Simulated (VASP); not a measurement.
Input of a VASP 6.6.1 run:

Contents of INCAR:

```
SYSTEM = BaS
PREC = Accurate
ENCUT = 400
EDIFF = 1E-8
ISMEAR = -1
SIGMA = 0.02
LREAL = .FALSE.
LASPH = .TRUE.
NELM = 120
ALGO = Normal
ISIF = 2
LWAVE = .FALSE.
LCHARG = .FALSE.
GGA = PE
LEFG = .TRUE.
NBANDS = 15
GGA_COMPAT = .FALSE.
```

Contents of KPOINTS:

```
regular mesh
0
G
  8 8 8
  0 0 0
```

The input POSCAR:

```
BaS
1.0
    0.0000000000      3.1669104958      3.1669104958
    3.1669104958      0.0000000000      3.1669104958
    3.1669104958      3.1669104958      0.0000000000
Ba S
1 1
Direct
    0.0000000000      0.0000000000      0.0000000000
    0.5000000000      0.5000000000      0.5000000000
```

Potentials or basis: VASP PAW PBE potentials, release 64 (Ba_sv, S).

The run is started by

```console
$ cat potpaw_PBE.64/Ba_sv/POTCAR potpaw_PBE.64/S/POTCAR > POTCAR
$ mpirun -np 1 vasp_std > vasp.out
```

Q: What does it give for the pressure?

A: 2.7 GPa.

Q: Predict the band gap on the k mesh.

A: 2.06 eV (least direct gap 2.18 eV).

Caveat: spin-orbit coupling is left out, which moves the levels of the heavy elements. A k mesh can miss the band edges.

The VASP run behind this (2 atoms in its input) took 30 s (wall time) on one MPI rank of Intel Xeon Platinum 8259CL (Skylake/Cascade Lake). The host was shared with other jobs.
